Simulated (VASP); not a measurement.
The system is HfB2.

```
Hf B
1.0
     3.14000    0.00000    0.00000
    -1.57000    2.71932    0.00000
     0.00000    0.00000    3.48000
Hf B
1 2
Direct
  0.00000 0.00000 0.00000
  0.33333 0.66667 0.50000
  0.66667 0.33333 0.50000
```

```yaml
Program: VASP 6.6.1
Task: relaxation of cell and atoms
Functional: LDA
Potentials_or_basis: VASP PAW LDA potentials, release 64 (Hf_pv, B)
Cutoff: 500 eV
k_mesh: 12 × 12 × 9
Occupations: methfessel-paxton, width 0.1 eV
Spin: no spin polarisation
```

At the start: pressure -9.7 GPa; volume 9.90 Å³/atom.

Problem. Where does the relaxation end?

Solution. Over 5 steps the energy falls by 11.6 meV/atom and the volume is 9.53 Å³/atom (-3.7 %); space group P6/mmm (No. 191, to 0.1 Å) before and after.

The path:
| step | energy change (eV) | largest force (eV/Å) | pressure (GPa) | volume (Å³) |
| --- | --- | --- | --- | --- |
| 1 | 0.0000 | 0.0000 | -9.74 | 29.71 |
| 2 | 0.0315 | 0.0000 | 15.56 | 27.20 |
| 3 | -0.0345 | 0.0000 | -0.13 | 28.63 |
| 4 | -0.0345 | 0.0000 | 0.07 | 28.61 |
| 5 | -0.0347 | 0.0000 | 0.08 | 28.60 |

Final structure:
```cif
data_structure
_symmetry_space_group_name_H-M 'P 1'
_symmetry_Int_Tables_number 1
_cell_length_a 3.1030
_cell_length_b 3.1030
_cell_length_c 3.4299
_cell_angle_alpha 90.000
_cell_angle_beta 90.000
_cell_angle_gamma 120.000
_cell_volume 28.60
loop_
_atom_site_label
_atom_site_type_symbol
_atom_site_fract_x
_atom_site_fract_y
_atom_site_fract_z
_atom_site_occupancy
Hf1 Hf 0.00000 0.00000 0.00000 1
B1 B 0.33333 0.66667 0.50000 1
B2 B 0.66667 0.33333 0.50000 1
```

The LDA cell relaxation behind this (3 atoms in its input) took 34 s on one MPI rank of Intel Xeon (Emerald Rapids). The command was `mpirun -np 1 vasp_std > vasp.out`. The host was shared with other jobs, which can slow a run.
